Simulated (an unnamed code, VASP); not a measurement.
# Cs3H in VASP and in the unnamed code

INCAR

```
SYSTEM = Cs3H
  ALGO = Normal
  EDIFF = 1E-6
  EDIFFG = -0.04
  ENCUT = 600
  GGA = PE
  IBRION = 2
  ISIF = 3
  ISMEAR = 0
  LASPH = .True.
  LCHARG = .False.
  LREAL = .False.
  LWAVE = .False.
  NELM = 100
  NSW = 90
  PREC = Accurate
  SIGMA = 0.1
```

KPOINTS

```
k-points
0
Gamma
  4 4 4
  0 0 0
```

Contents of POSCAR:

```
Cs3H
1.0
    4.7700124400      0.0000000000      0.0000000000
    0.0000000000      4.9431218200      0.0000000000
    0.0000000000      0.0000000000      7.1137753400
Cs H
3 1
Direct
    0.0000000000      0.0000000000      0.5000000000
    0.5000000000      0.5000000000      0.2749899300
    0.5000000000      0.5000000000      0.7250100700
    0.0000000000      0.5000000000      0.5000000000
```

Input for the unnamed code:

```yaml
crystal:
  lattice:
    - [4.77001244, 0.0, 0.0]
    - [0.0, 4.94312182, 0.0]
    - [0.0, 0.0, 7.11377534]
  atoms:
    - { symbol: Cs, position: [0.0, 0.0, 0.5] }
    - { symbol: Cs, position: [0.5, 0.5, 0.27498993] }
    - { symbol: Cs, position: [0.5, 0.5, 0.72501007] }
    - { symbol: H, position: [0.0, 0.5, 0.5] }
basis:
  ecutwfc: 420
kpoints:
  mp_grid: { grid: [4, 4, 4] }
hamiltonian:
  xc: pbe
scf:
  occupations: { method: gaussian, width: 0.1 }
  lower_state_search: "off"
output:
  forces: true
  stress: true
  eigenvalues: true
relax:
  adjacent_minimum: "off"
  f_tol: 0.04
  max_steps: 70
  cell: { stress_tol: 0.4 }
```

Alike in both runs: task relaxation of cell and atoms; functional PBE; k mesh 4 × 4 × 4; occupations gaussian, width 0.1 eV; no spin polarisation.

|  | VASP | unnamed code |
| --- | --- | --- |
| version | VASP 6.6.1 | unnamed code |
| potentials or method | VASP PAW PBE potentials, release 64 (Cs_sv, H), cutoff 600 eV | scalar-relativistic, plane waves, PAW |
| valence electrons in the cell | 28 | 28 |

VASP gave:

```
gap on the k mesh at the Fermi level, each at its own relaxed structure (eV)  : none
relaxed volume (Å³/atom)                                                      : 76.15
relaxed length of the cell vector where the two differ most in proportion (Å) : 9.337
```

Which values does the unnamed code return?

gap on the k mesh at the Fermi level, each at its own relaxed structure (eV): none; relaxed volume (Å³/atom): 71.83; relaxed length of the cell vector where the two differ most in proportion (Å): 9.003.

A gap of «none» marks a metal or a gap that the smearing closes. One of these differences is far larger than is usual between the two programs; its cause wasn't traced.

Neither program's run includes spin-orbit coupling. Noted on VASP's run: the volume moved by over 15 %.

How long it took:

|  | VASP | unnamed code |
| --- | --- | --- |
| wall time | not given | 35 s |
| run on | 1 core | 1 thread |
| processor | Intel Xeon 8259CL | Intel Xeon 6975P-C (Granite Rapids) |
| launch command | `mpirun -np 1 vasp_std > vasp.out` | `dft run input.yaml --threads 1 --pin off --max-ram 2560MiB --backend cpu --events-out ev --progress --plain --runs-dir out` |

Each time is that of a single run on a host shared with other jobs, which can slow it. The unnamed code's time covers its whole relaxation, of 9 steps. The unnamed code was a development build. These times show the scale of the cost.
